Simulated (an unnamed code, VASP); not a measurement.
Two plane-wave programs on HgTe

```
CELL_PARAMETERS angstrom
4.65544 0.00000 0.00000
-2.32772 4.03173 0.00000
0.00000 0.00000 10.42319
ATOMIC_POSITIONS crystal
Hg 0.31614 0.31614 0.00000
Hg 0.00000 0.68386 0.66667
Hg 0.68386 0.00000 0.33333
Te 0.49094 0.48557 0.50000
Te 0.00000 0.51443 0.16667
Te 0.51443 0.00000 0.83333
```

Alike in both runs: task single point; functional r2SCAN; k mesh 6 × 6 × 4; occupations gaussian, width 0.05 eV; no spin polarisation.

```csv
,VASP,unnamed code
version,VASP 6.6.1,unnamed code
potentials or method,"VASP PAW PBE potentials, release 64 (Hg, Te), cutoff 520 eV","scalar-relativistic, plane waves, PAW"
valence electrons in the cell,54,108
```

```tsv
	VASP	unnamed code	unnamed code less VASP
gap on the k mesh at the Fermi level (eV)	0.85	0.87	+0.023
least direct gap on the mesh (eV)	1.03	1.05	+0.020
pressure (GPa)	0.0	-0.1	-0.13
traceless stress, the component that is largest in VASP (GPa)	0.10	0.10	+0.007
rms of the force components (eV/Å)	0.038	0.036	-0.0013
```

VASP's potentials were made for PBE, not for r2SCAN. Atom by atom the forces differ by 0.014 eV/Å (rms over components). VASP's potentials hold 54 valence electrons a cell and the unnamed code's 108, so a difference there can come from the potentials and not from the codes.

Neither program's run includes spin-orbit coupling.

Time and hardware:

|  | VASP | unnamed code |
| --- | --- | --- |
| wall time | not given | 42 s |
| run on | 1 core | 2 threads |
| processor | virtual AMD Turin | virtual AMD Turin (Zen 5) |
| launch command | `mpirun -np 1 vasp_std > vasp.out` | `dft run input.yaml --threads 2 --pin off --max-ram 5120MiB --backend cpu --events-out ev --progress --plain --runs-dir out` |

Each time is that of a single run on a host shared with other jobs, which can slow it. A time includes anything else that the run computed. The unnamed code was a development build. These times show the scale of the cost.
